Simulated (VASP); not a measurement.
# BaRh2 (Cm) in VASP: notebook

Runs on BaRh2. Level: LDA. Tasks: single point.

Program: VASP 6.6.1. These are calculated values, not measurements. Logs are shortened: lines on timing, memory, paths and dates and some standing lists are left out, and cuts for length are marked.

## (1) The cell of the first run

It takes space group Cm (No. 8, monoclinic). The conventional cell has a = 9.694 Å, b = 5.597 Å, c = 5.597 Å, α = 90.00°, β = 125.26°, γ = 90.00°. Within 4.3 Å of Ba (site symmetry m) lie 12 Rh at 3.26 to 3.29 Å and 4 Ba at 3.43 Å. Ba (site symmetry m) has 12 Rh at 3.28 to 3.30 Å and 4 Ba at 3.43 Å within 4.3 Å. Rh (site symmetry m) has 6 Rh at 2.80 Å and 6 Ba at 3.28 Å within 3.7 Å. Rh (site symmetry 1) has 6 Rh at 2.78 to 2.81 Å and 6 Ba at 3.28 Å within 3.7 Å. Rh (site symmetry m) has 6 Rh at 2.78 to 2.81 Å and 6 Ba at 3.26 to 3.30 Å within 3.7 Å.

## (2) Single point, LDA

File INCAR:

```
PREC = Accurate
ENCUT = 520
EDIFF = 1E-6
ISMEAR = 1
SIGMA = 0.1
LREAL = F
LASPH = T
NELM = 100
ALGO = Normal
ISIF = 2
LWAVE = F
LCHARG = T
LELF = T
LVHAR = T
NBANDS = 49
```

File KPOINTS:

```
Automatic mesh
0
Gamma
  5 5 5
```

File POSCAR:

```
BaRh2
1.0
    0.0000000000      3.9574050000      3.9574050000
    3.9574050000      0.0000000000      3.9574050000
    3.9574050000      3.9574050000      0.0000000000
Ba Rh
2 4
Direct
    0.5000000000      0.5000000000      0.5000000000
    0.7500000000      0.7500000000      0.7500000000
    0.1250000000      0.1250000000      0.6250000000
    0.1250000000      0.6250000000      0.1250000000
    0.1250000000      0.1250000000      0.1250000000
    0.6224730916      0.1275269084      0.1224730916
```

Potentials or basis: VASP PAW LDA potentials, release 64 (Ba_sv, Rh_pv).

Run with:

```bash
$ cat potpaw_LDA.64/Ba_sv/POTCAR potpaw_LDA.64/Rh_pv/POTCAR > POTCAR
$ mpirun -np 1 vasp_std > vasp.out
```

OUTCAR:

```text
PREC = Accurate
   ENCUT = 520
   EDIFF = 1E-6
   ISMEAR = 1
   LREAL = F
   LASPH = T
   NELM = 100
   ISIF = 2

 ion  position               nearest neighbor table
   1  0.500  0.500  0.500-   6 3.26   5 3.28   5 3.28   3 3.28   4 3.28   4 3.28   5 3.28   3 3.28
                             3 3.28   4 3.28   6 3.29   6 3.29   2 3.43   2 3.43   2 3.43   2 3.43
   2  0.750  0.750  0.750-   6 3.28   6 3.28   5 3.28   5 3.28   5 3.28   3 3.28   4 3.28   3 3.28
                             3 3.28   4 3.28   4 3.28   6 3.30   1 3.43   1 3.43   1 3.43   1 3.43
   3  0.125  0.125  0.625-   5 2.80   4 2.80   5 2.80   4 2.80   6 2.80   6 2.80   1 3.28   2 3.28
                             1 3.28   2 3.28   1 3.28   2 3.28
   4  0.125  0.625  0.125-   6 2.78   5 2.80   3 2.80   3 2.80   5 2.80   6 2.81   1 3.28   1 3.28
                             2 3.28   2 3.28   2 3.28   1 3.28
   5  0.125  0.125  0.125-   6 2.78   4 2.80   3 2.80   3 2.80   4 2.80   6 2.81   1 3.28   2 3.28
                             1 3.28   2 3.28   1 3.28   2 3.28
   6  0.622  0.128  0.122-   4 2.78   5 2.78   3 2.80   3 2.80   4 2.81   5 2.81   1 3.26   2 3.28
                             2 3.28   1 3.29   1 3.29   2 3.30

  LATTYP: Found a face centered cubic cell.
 ALAT       =     7.9148100000

  Lattice vectors:

 A1 = (   0.0000000000,   3.9574050000,   3.9574050000)
 A2 = (   3.9574050000,   0.0000000000,   3.9574050000)
 A3 = (   3.9574050000,   3.9574050000,   0.0000000000)

Analysis of symmetry for initial positions (statically):
=====================================================================
 Subroutine PRICEL returns:
 Original cell was already a primitive cell.

 Routine SETGRP: Setting up the symmetry group for a
 face centered cubic supercell.

 Subroutine GETGRP returns: Found  2 space group operations
 (whereof  2 operations were pure point group operations)
 out of a pool of 48 trial point group operations.

The static configuration has the point symmetry C_1h.

Analysis of symmetry for dynamics (positions and initial velocities):
=====================================================================
 Subroutine PRICEL returns:
 Original cell was already a primitive cell.

 Routine SETGRP: Setting up the symmetry group for a
 face centered cubic supercell.

 Subroutine GETGRP returns: Found  2 space group operations
 (whereof  2 operations were pure point group operations)
 out of a pool of 48 trial point group operations.

The dynamic configuration has the point symmetry C_1h.

 Subroutine INISYM returns: Found  2 space group operations
 (whereof  2 operations are pure point group operations),
 and found     1 'primitive' translations

----------------------------------------------------------------------------------------

                                     Primitive cell

  volume of cell :     123.9543

  direct lattice vectors                    reciprocal lattice vectors
     0.000000000  3.957405000  3.957405000    -0.126345421  0.126345421  0.126345421
     3.957405000  0.000000000  3.957405000     0.126345421 -0.126345421  0.126345421
     3.957405000  3.957405000  0.000000000     0.126345421  0.126345421 -0.126345421

  length of vectors
     5.596615823  5.596615823  5.596615823     0.218836688  0.218836688  0.218836688

  position of ions in fractional coordinates (direct lattice)
     0.500000000  0.500000000  0.500000000
     0.750000000  0.750000000  0.750000000
     0.125000000  0.125000000  0.625000000
     0.125000000  0.625000000  0.125000000
     0.125000000  0.125000000  0.125000000
     0.622473092  0.127526908  0.122473092

  ion indices of the primitive-cell ions
   primitive index   ion index
                 1           1
                 2           2
                 3           3
                 4           4
                 5           5
                 6           6

----------------------------------------------------------------------------------------

 KPOINTS: Automatic mesh

Automatic generation of k-mesh.
 Grid dimensions read from file:
 generate k-points for:    5    5    5

 Generating k-lattice:

  Cartesian coordinates                     Fractional coordinates (reciprocal lattice)
    -0.025269084  0.025269084  0.025269084     0.200000000  0.000000000  0.000000000
     0.025269084 -0.025269084  0.025269084     0.000000000  0.200000000  0.000000000
     0.025269084  0.025269084 -0.025269084     0.000000000  0.000000000  0.200000000

  Length of vectors
     0.043767338  0.043767338  0.043767338

  Shift w.r.t. Gamma in fractional coordinates (k-lattice)
     0.000000000  0.000000000  0.000000000

 Subroutine IBZKPT returns following result:
 ===========================================

 Found     39 irreducible k-points:

 Following reciprocal coordinates:
            Coordinates               Weight
  0.000000  0.000000  0.000000      1.000000
  0.200000  0.000000  0.000000      2.000000
  0.000000  0.200000  0.000000      4.000000
  0.000000  0.000000  0.200000      2.000000
  0.400000  0.000000  0.000000      2.000000
  0.000000  0.400000  0.000000      4.000000
[... 16 lines left out ...]
 -0.400000  0.000000  0.200000      2.000000
 -0.200000  0.200000  0.000000      4.000000
 [... further k-points ...]
   k-points           NKPTS =     39   k-points in BZ     NKDIM =     39   number of bands    NBANDS=     49
   number of dos      NEDOS =    301   number of ions     NIONS =      6
   total plane-waves  NPLWV =  74088
   dimension x,y,z NGX =    42 NGY =   42 NGZ =   42
   dimension x,y,z NGXF=    84 NGYF=   84 NGZF=   84
   ions per type =               2   4
   NGX,Y,Z   is equivalent  to a cutoff of  12.48, 12.48, 12.48 a.u.
   NGXF,Y,Z  is equivalent  to a cutoff of  24.95, 24.95, 24.95 a.u.
 SYSTEM =  unknown system
   PREC   = accura    normal or accurate (medium, high low for compatibility)
   ISTART =      0    job   : 0-new  1-cont  2-samecut
   ICHARG =      2    charge: 1-file 2-atom 10-const
   ISPIN  =      1    spin polarized calculation?
   LNONCOLLINEAR =      F non collinear calculations
   LSORBIT =      F    spin-orbit coupling
   LASPH  =      T    aspherical Exc in radial PAW
   ENCUT  =  520.0 eV  38.22 Ry    6.18 a.u.  10.41 10.41 10.41*2*pi/ulx,y,z
   NELM   =    100;   NELMIN=  2; NELMDL= -5     # of ELM steps
   EDIFF  = 0.1E-05   stopping-criterion for ELM
   LREAL  =      F    real-space projection
   EDIFFG = 0.1E-04   stopping-criterion for IOM
   NSW    =      0    number of steps for IOM
   IBRION =     -1    ionic relax: 0-MD 1-quasi-New 2-CG
   NFREE  =      0    steps in history (QN), initial steepest desc. (CG)
   ISIF   =      2    stress and relaxation
   ISYM   =      2    0-nonsym 1-usesym 2-fastsym
   POTIM  = 0.5000    time-step for ionic-motion
   TEBEG  =    0.0;   TEEND  =   0.0 temperature during run
   PSTRESS=    0.0 pullay stress
   NELECT =      80.0000    total number of electrons
   NUPDOWN=      -1.0000    fix difference up-down
   EMIN   =  10.00;   EMAX   =-10.00  energy-range for DOS
   EFERMI =   0.00;   METHOD = LEGACY
   ISMEAR =     1;   SIGMA  =   0.10  broadening in eV -4-tet -1-fermi 0-gaus
   EFERMI_NEDOS =   21; number of points for ismear=-14 and -15
   IALGO  =     38    algorithm
   IMIX   =      4    mixing-type and parameters
     AMIX     =   0.40;   BMIX     =  1.00
     AMIX_MAG =   1.60;   BMIX_MAG =  1.00
  volume/ion in A,a.u.               =      20.66       139.41
  Fermi-wavevector in a.u.,A,eV,Ry     =   1.414765  2.673518 27.232880  2.001560
  Thomas-Fermi vector in A             =   2.536273
   LORBIT       =      0    0 simple, 1 ext, 2 COOP (PROOUT), +10 PAW based schemes
   GGA     = CA    functional components
   LHFCALC =     F    Hartree Fock is set to
   AEXX    =    0.0000 exact exchange contribution
   IVDW    =     0    specifies the selected vdW correction
   LEPSILON=     F    determine dielectric tensor
   LRPA    =     F    only Hartree local field effects (RPA)
 non-spin polarized calculation
 Methfessel and Paxton  Order N= 1 SIGMA  =   0.10
  energy-cutoff  :      520.00
  volume of cell :      123.95
 maximum number of plane-waves:      3383
 NGX is ok and might be reduce to    42
   NGX = 21   NGY = 21   NGZ = 21

 number of electron      79.9999987 magnetization

 Free energy of the ion-electron system (eV)
  ---------------------------------------------------
  ext. energy  EPLUGINS =         0.00000000
  ---------------------------------------------------
  free energy    TOTEN  =       -39.43759423 eV

  energy without entropy =      -39.42795549  energy(sigma->0) =      -39.43438132

 E-fermi :   6.2364     XC(G=0): -11.9455

 val. band max:        6.2277042377   @ k =   0.0000   0.4000   0.0000
 cond. band min:       6.2481190378   @ k =  -0.4000   0.4000  -0.4000
 fundamental gap:      0.0204148001
 Fermi energy:         6.2363516391

 k-point     1 :       0.0000    0.0000    0.0000
  band No.  band energies     occupation
      1     -39.3888      2.00000
      2     -39.0916      2.00000
      3     -39.0915      2.00000
      4     -39.0914      2.00000
      5     -38.9232      2.00000
      6     -38.9231      2.00000
[... 41 lines left out ...]
     48      10.2975      0.00000
     49      10.2976      0.00000

 k-point     2 :       0.2000    0.0000    0.0000
  band No.  band energies     occupation
      1     -39.3642      2.00000
      2     -39.0973      2.00000
      3     -39.0834      2.00000
      4     -39.0830      2.00000
      5     -38.9173      2.00000
      6     -38.9171      2.00000
[... 41 lines left out ...]
     48      10.1971      0.00000
     49      10.1973      0.00000

 k-point     3 :       0.0000    0.2000    0.0000
  band No.  band energies     occupation
      1     -39.3642      2.00000
      2     -39.0971      2.00000
      3     -39.0834      2.00000
      4     -39.0831      2.00000
      5     -38.9172      2.00000
      6     -38.9171      2.00000
[... 1081 lines left out ...]
     48      10.5887      0.00000
     49      10.6833      0.00000

 k-point    24 :      -0.2000    0.2000    0.0000
  band No.  band energies     occupation
      1     -39.3285      2.00000
      2     -39.1168      2.00000
      3     -39.0740      2.00000
      4     -39.0641      2.00000
      5     -38.9142      2.00000
      6     -38.9011      2.00000
[... 41 lines left out ...]
     48      10.0640      0.00000
     49      10.0759      0.00000

 [... further k-points ...]

------------------------ aborting loop because EDIFF is reached ----------------------------------------

  FORCE on cell =-STRESS in cart. coord.  units (eV):
  Direction    XX          YY          ZZ          XY          YZ          ZX
  --------------------------------------------------------------------------------------
  -------------------------------------------------------------------------------------
  Total       -5.4446277     -5.4415785     -5.4446277     -0.0015555      0.0015554      0.0001961
  in kB      -70.3748172    -70.3354046    -70.3748172     -0.0201060      0.0201046      0.0025349
  external PRESSURE =     -70.3616797 kB  Pullay stress =       0.0000000 kB

 VOLUME and BASIS-vectors are now :
 -----------------------------------------------------------------------------
  energy-cutoff  :      520.00
  volume of cell :      123.95
      direct lattice vectors                 reciprocal lattice vectors
     0.000000000  3.957405000  3.957405000    -0.126345421  0.126345421  0.126345421
     3.957405000  0.000000000  3.957405000     0.126345421 -0.126345421  0.126345421
     3.957405000  3.957405000  0.000000000     0.126345421  0.126345421 -0.126345421

 POSITION                                       TOTAL-FORCE (eV/Angst)
 -----------------------------------------------------------------------------------
      3.95741      3.95741      3.95741        -0.009767     -0.018104      0.009767
      5.93611      5.93611      5.93611        -0.009835     -0.017094      0.009835
      2.96805      2.96805      0.98935         0.018720      0.006675     -0.018720
      2.96805      0.98935      2.96805         0.013467     -0.010878      0.018727
      0.98935      0.98935      0.98935        -0.018727     -0.010878     -0.013467
      0.98935      2.94805      2.96805         0.006143      0.050279     -0.006143
 -----------------------------------------------------------------------------------
    total drift:                                0.000006     -0.000243     -0.000006

  FREE ENERGIE OF THE ION-ELECTRON SYSTEM (eV)
  ---------------------------------------------------
  free  energy   TOTEN  =       -39.4375942344 eV

  energy  without entropy=      -39.4279554899  energy(sigma->0) =      -39.43438132
```

Run time: 4.3 min. Hardware: 1 thread of Intel Xeon Platinum 8488C (Sapphire Rapids), shared host; peak memory 0.33 GiB.

Results:

| Quantity | Value |
| --- | --- |
| Free energy | -39.4376 eV |
| Pressure | -7.0 GPa |
| Largest force | 0.051 eV/Å |
| Band gap on the k mesh | zero (bands 40 and 41 overlap by 0.72 eV) |

Forces on the atoms (eV/Å):
```
Ba  -0.010 -0.018  0.010
Ba  -0.010 -0.017  0.010
Rh   0.019  0.007 -0.019
Rh   0.013 -0.011  0.019
Rh  -0.019 -0.011 -0.013
Rh   0.006  0.050 -0.006
```

Levels at points of the mesh, in eV from the Fermi level:
```tsv
k point	band 38	band 39	band 40	band 41	band 42	band 43
(0.00, 0.00, 0.00)	-0.22	0.58	0.58	1.36	1.36	1.37
```

Caveat: the cell stands under tension; spin-orbit coupling is left out, which moves the levels of the heavy elements.

## (3) Single point, LDA

File INCAR:

```
SYSTEM = BaRh2
ALGO = Normal ; EDIFF = 1E-7
ENCUT = 520 ; ISIF = 2
ISMEAR = 1 ; LASPH = .TRUE.
LCHARG = .FALSE. ; LREAL = .FALSE.
LWAVE = .FALSE. ; NBANDS = 49
NELM = 100 ; PREC = Accurate
SIGMA = 0.1
```

File KPOINTS:

```
k-points
0
G
  5 5 5
  0 0 0
```

Changes to POSCAR since step 2:

```diff
@@ -13,2 +13,2 @@
     0.1250000000      0.1250000000      0.1250000000
-    0.6224730916      0.1275269084      0.1224730916
+    0.6237365458      0.1262634542      0.1237365458
```

Potentials or basis: VASP PAW LDA potentials, release 64 (Ba_sv, Rh_pv).

Run with:

```bash
$ cat potpaw_LDA.64/Ba_sv/POTCAR potpaw_LDA.64/Rh_pv/POTCAR > POTCAR
$ mpirun -np 1 vasp_std > vasp.out
```

Run time: 4.4 min. Hardware: 1 thread of Intel Xeon Platinum 8488C (Sapphire Rapids), shared host; peak memory 0.33 GiB.

The run converged. Its results:

```
Free energy            : -39.4380 eV
Pressure               : -7.0 GPa
Largest force          : 0.025 eV/Å
Band gap on the k mesh : zero (bands 40 and 41 overlap by 0.72 eV)
```

Forces on the atoms (eV/Å):
```
Ba  -0.005 -0.009  0.005
Ba  -0.005 -0.009  0.005
Rh   0.009  0.003 -0.009
Rh   0.007 -0.005  0.009
Rh  -0.009 -0.005 -0.007
Rh   0.003  0.025 -0.003
```

Levels at points of the mesh, in eV from the Fermi level:
```csv
k point,band 36,band 37,band 38,band 39,band 40,band 41,band 42,band 43,band 44,band 45
"(0.00, 0.00, 0.00)",-0.26,-0.22,-0.22,0.58,0.58,1.37,1.37,1.37,2.19,2.33
```

Caveat: the cell stands under tension; spin-orbit coupling is left out, which moves the levels of the heavy elements.

## (4) Single point, LDA

File INCAR:

```
SYSTEM = BaRh2
PREC = Accurate
ENCUT = 520
EDIFF = 1E-7
ISMEAR = 1
SIGMA = 0.1
LREAL = .False.
LASPH = .True.
NELM = 100
ALGO = Normal
ISIF = 2
LWAVE = .False.
LCHARG = .False.
GGA = CA
NBANDS = 49
```

File KPOINTS:

```
regular mesh
0
Gamma
  5 5 5
  0 0 0
```

Changes to POSCAR since step 3:

```diff
@@ -13,2 +13,2 @@
     0.1250000000      0.1250000000      0.1250000000
-    0.6237365458      0.1262634542      0.1237365458
+    0.6262634542      0.1237365458      0.1262634542
```

Run with:

```bash
$ cat potpaw_LDA.64/Ba_sv/POTCAR potpaw_LDA.64/Rh_pv/POTCAR > POTCAR
$ mpirun -np 1 vasp_std > vasp.out
```

Wall time 4.4 min (1 thread of Intel Xeon Platinum 8488C (Sapphire Rapids), shared host); peak memory 0.33 GiB.

It converged, with:

```yaml
Free_energy: -39.4380 eV
Pressure: -7.0 GPa
Largest_force: 0.025 eV/Å
Band_gap_on_the_k_mesh: zero (bands 40 and 41 overlap by 0.72 eV)
```

Forces in eV/Å, atoms in the order of the input:
```
Ba   0.005  0.009 -0.005
Ba   0.005  0.009 -0.005
Rh  -0.009 -0.003  0.009
Rh  -0.007  0.005 -0.009
Rh   0.009  0.005  0.007
Rh  -0.003 -0.025  0.003
```

Levels at points of the mesh, in eV from the Fermi level:
| k point | band 38 | band 39 | band 40 | band 41 | band 42 | band 43 |
| --- | --- | --- | --- | --- | --- | --- |
| (0.00, 0.00, 0.00) | -0.22 | 0.58 | 0.58 | 1.37 | 1.37 | 1.37 |

Caveat: the cell stands under tension; spin-orbit coupling is left out, which moves the levels of the heavy elements.

The gap in the log of VASP goes by the Fermi energy; the results here count the filled bands.